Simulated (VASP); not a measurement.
Wanted: the native input for a VASP 6.6.1 run.

- Task: single point
- Functional: PBE
- Potentials or basis: VASP PAW PBE potentials, release 64 (Sr_sv, Ge_d, Pt)
- Cutoff: 520 eV
- k mesh: 4 × 4 × 4
- Occupations: fermi-dirac, width 0.05 eV
- Spin: no spin polarisation
- Dipole correction: no
- Further INCAR settings: LREAL = Auto; ALGO = Normal; EDIFF = 1e-07; NBANDS = 123

The structure of SrGe12Pt4 lies in POSCAR:

```
SrGe12Pt4
1.0
   -4.3254500000      4.3254500000      4.3254500000
    4.3254500000     -4.3254500000      4.3254500000
    4.3254500000      4.3254500000     -4.3254500000
Sr Ge Pt
1 12 4
Direct
    1.0000000000      1.0000000000      1.0000000000
    0.8496653475      0.4943743421      0.6447089945
    0.6447089945      0.1503346525      0.7950436470
    0.5056256579      0.3552910055      0.1503346525
    0.1503346525      0.7950436470      0.6447089945
    0.3552910055      0.1503346525      0.5056256579
    0.7950436470      0.6447089945      0.1503346525
    0.1503346525      0.5056256579      0.3552910055
    0.2049563530      0.3552910055      0.8496653475
    0.8496653475      0.2049563530      0.3552910055
    0.3552910055      0.8496653475      0.2049563530
    0.6447089945      0.8496653475      0.4943743421
    0.4943743421      0.6447089945      0.8496653475
    0.5000000000      0.5000000000      0.5000000000
    0.0000000000      0.5000000000      0.0000000000
    0.5000000000      0.0000000000      0.0000000000
    0.0000000000      0.0000000000      0.5000000000
```

The input as run:

INCAR

```
PREC = Accurate
ENCUT = 520
EDIFF = 1E-7
ISMEAR = -1
SIGMA = 0.05
LREAL = Auto
LASPH = True
NELM = 100
ALGO = Normal
ISIF = 2
LWAVE = False
LCHARG = False
GGA = PE
NBANDS = 123
```

KPOINTS

```
Automatic mesh
0
Gamma
  4 4 4
```

Potentials or basis: VASP PAW PBE potentials, release 64 (Sr_sv, Ge_d, Pt).

Command:

```console
$ cat potpaw_PBE.64/Sr_sv/POTCAR potpaw_PBE.64/Ge_d/POTCAR potpaw_PBE.64/Pt/POTCAR > POTCAR
$ mpirun -np 1 vasp_std > vasp.out
```

It gave:

| Item | Value |
| --- | --- |
| Pressure | 4.4 GPa |
| Largest force | 0.020 eV/Å |
| Band gap on the k mesh | zero (bands 109 and 110 overlap by 0.54 eV) |

Caveat: the cell stands under pressure; spin-orbit coupling is left out, which moves the levels of the heavy elements.

Run time: 8 min on 1 thread of Intel(R) Xeon(R) 6975P-C (Granite Rapids), on a shared host, peak memory 0.54 GiB.
